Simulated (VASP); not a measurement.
# GaSb: single point with LDA

The system is GaSb.

```
CELL_PARAMETERS angstrom
0.00000 3.02446 3.02446
3.02446 0.00000 3.02446
3.02446 3.02446 0.00000
ATOMIC_POSITIONS crystal
Ga 0.00000 0.00000 0.00000
Sb 0.25000 0.25000 0.25000
```

```yaml
Program: VASP 6.6.1
Task: single point
Functional: LDA
Potentials_or_basis: VASP PAW LDA potentials, release 64 (Ga_d, Sb)
Cutoff: 400 eV
k_mesh: 12 × 12 × 12
Occupations: gaussian, width 0.1 eV
Spin: no spin polarisation
Dipole_correction: no
k_mesh_for_the_DOS: 18 × 18 × 18
Occupations_for_the_DOS: tetrahedron
Further_INCAR_settings: ALGO = Normal; EDIFF = 1e-06
```

| Quantity | Value |
| --- | --- |
| Valence electrons inside the program's atomic spheres | Ga 11.69; Sb 2.53 |

Levels at points of the mesh, in eV from the valence-band top:
```tsv
k point	band 5	band 6	band 7	band 8	band 9	band 10	band 11	band 12	band 13
(0.00, 0.00, 0.00)	-15.16	-11.76	0.00	0.00	0.00	0.12	2.74	2.74	2.74
(0.50, 0.00, 0.00)	-15.16	-10.05	-6.57	-1.21	-1.21	0.37	3.72	3.72	6.29
(0.50, 0.50, 0.00)	-15.15	-9.17	-7.01	-2.70	-2.70	0.80	1.10	8.80	8.80
```

It took 60 s on 1 thread of Intel Xeon 8481C (shared host), peak memory 0.22 GiB.

Caveat: spin-orbit coupling is left out, which moves the levels of the heavy elements.
